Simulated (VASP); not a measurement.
# ZrO2: single point with r2SCAN+rVV10

The system is ZrO2.

```
CELL_PARAMETERS angstrom
-2.00388 2.00388 5.33173
2.00388 -2.00388 5.33173
2.00388 2.00388 -5.33173
ATOMIC_POSITIONS crystal
Zr 0.00000 0.00000 0.00000
Zr 0.75000 0.25000 0.50000
O 0.79832 0.79832 0.00000
O 0.20168 0.20168 0.00000
O 0.95168 0.45168 0.50000
O 0.54832 0.04832 0.50000
```

| Property | Result |
| --- | --- |
| Program | VASP 6.6.1 |
| Task | single point |
| Functional | r2SCAN |
| Dispersion | rVV10 |
| Potentials or basis | VASP PAW PBE potentials, release 64 (Zr_sv, O) |
| Cutoff | 520 eV |
| k mesh | 8 × 8 × 8 |
| Occupations | gaussian, width 0.02 eV |
| Spin | no spin polarisation |
| Dipole correction | no |
| Further INCAR settings | ALGO = Normal; EDIFF = 1e-06; NBANDS = 33 |

The pressure is 0.5 GPa. The largest force is 0.005 eV/Å. The band gap on the k mesh is 4.48 eV (least direct gap 4.70 eV).

Forces on the atoms (eV/Å):
```
Zr   0.000  0.000  0.000
Zr   0.000  0.000  0.000
O    0.000  0.000 -0.005
O    0.000  0.000  0.005
O    0.000  0.000  0.005
O    0.000  0.000 -0.005
```

Levels at points of the mesh, in eV from the valence-band top:
```
           k point  band 20  band 21  band 22  band 23  band 24  band 25  band 26  band 27  band 28  band 29
(0.00, 0.00, 0.00)    -0.75    -0.30    -0.30    -0.29    -0.29     4.48     5.59     6.11     6.98     6.98
(0.50, 0.00, 0.00)    -1.39    -1.37    -0.64    -0.54    -0.27     5.87     5.95     6.44     6.54     7.11
(0.50, 0.50, 0.00)    -2.12    -1.35    -1.35    -0.05    -0.05     5.88     5.88     6.09     6.09     8.01
(0.50, 0.50, 0.50)    -1.03    -0.62    -0.62     0.00     0.00     4.99     4.99     6.92     6.92     7.23
```

It took 13 min on 1 thread of Intel(R) Xeon(R) 6975P-C (Granite Rapids), with other jobs on the host, peak memory 0.81 GiB.

Caveat: the PAW data sets were made with another functional, which shifts forces and pressure a little. A k mesh can miss the band edges.
